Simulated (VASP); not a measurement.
## Hf8O17 (a cell with a defect): single point with PBE

System: Hf8O17 (a cell with a defect).

```
Hf O
1.0
    -0.89290    5.21187    5.27721
     4.26822    0.00000    5.27210
     5.16111    5.21187   -0.00511
Hf O
8 17
Direct
  0.43120 0.30594 0.98735
  0.97572 0.75016 0.48712
  0.96817 0.78032 0.95839
  0.52559 0.27198 0.44238
  0.06334 0.21235 0.49648
  0.50185 0.77155 0.00793
  0.52325 0.72639 0.53224
  0.98827 0.20248 0.05772
  0.11002 0.84307 0.62674
  0.59930 0.36046 0.11939
  0.11366 0.43588 0.14216
  0.62236 0.92030 0.62023
  0.37470 0.67566 0.86189
  0.87337 0.17051 0.37845
  0.38255 0.07339 0.35822
  0.88062 0.57523 0.88272
  0.29730 0.13379 0.93382
  0.82381 0.52109 0.54413
  0.01449 0.11146 0.81722
  0.59244 0.61764 0.28417
  0.20798 0.41883 0.50188
  0.66805 0.98824 0.94642
  0.48488 0.40172 0.66784
  0.86368 0.90456 0.21383
  0.21437 0.81964 0.22533
```

```yaml
Program: VASP 6.6.1
Task: single point
Functional: PBE
Potentials_or_basis: VASP PAW PBE potentials, release 64 (Hf_pv, O)
Cutoff: 520 eV
k_mesh: 1 × 1 × 1
Occupations: fermi-dirac, width 0.01 eV
Spin: no spin polarisation
```

```
Largest force : 0.238 eV/Å
```

Forces on the atoms (eV/Å):
```
Hf  -0.087 -0.044 -0.024
Hf  -0.071 -0.058  0.013
Hf   0.035 -0.069  0.001
Hf   0.012  0.010  0.041
Hf   0.042  0.014  0.033
Hf   0.087  0.005 -0.019
Hf  -0.080  0.094 -0.031
Hf  -0.156  0.141 -0.102
O    0.073 -0.051 -0.038
O    0.077 -0.026 -0.057
O   -0.070  0.004  0.062
O   -0.059 -0.032 -0.006
O   -0.049  0.049  0.013
O    0.009 -0.019  0.010
O    0.096  0.079 -0.065
O    0.035  0.128  0.003
O    0.013  0.025  0.045
O    0.004 -0.036  0.037
O   -0.001  0.042 -0.034
O    0.117 -0.099 -0.075
O   -0.061 -0.083  0.080
O   -0.011  0.055 -0.050
O    0.004  0.014  0.058
O   -0.074  0.040  0.007
O    0.119 -0.182  0.097
```

Levels at points of the mesh, in eV from the Fermi level:
```csv
k point,band 89,band 90,band 91,band 92,band 93,band 94,band 95,band 96
"(0.00, 0.00, 0.00)",-1.03,-0.93,-0.37,-0.25,3.87,3.92,4.04,4.13
```

Wall time 52 s on 1 thread of Intel Xeon 8481C, on a shared host, peak memory 0.37 GiB.

Caveat: the k points lie up to 1.11 Å⁻¹ apart, too coarse for converged energies, forces and pressures; the cell carries a net charge on a neutralising background, which shifts energy and pressure; the cell is charged against a uniform background, so pressure and absolute levels hang on convention; spin-orbit coupling is left out, which moves the levels of the heavy elements.
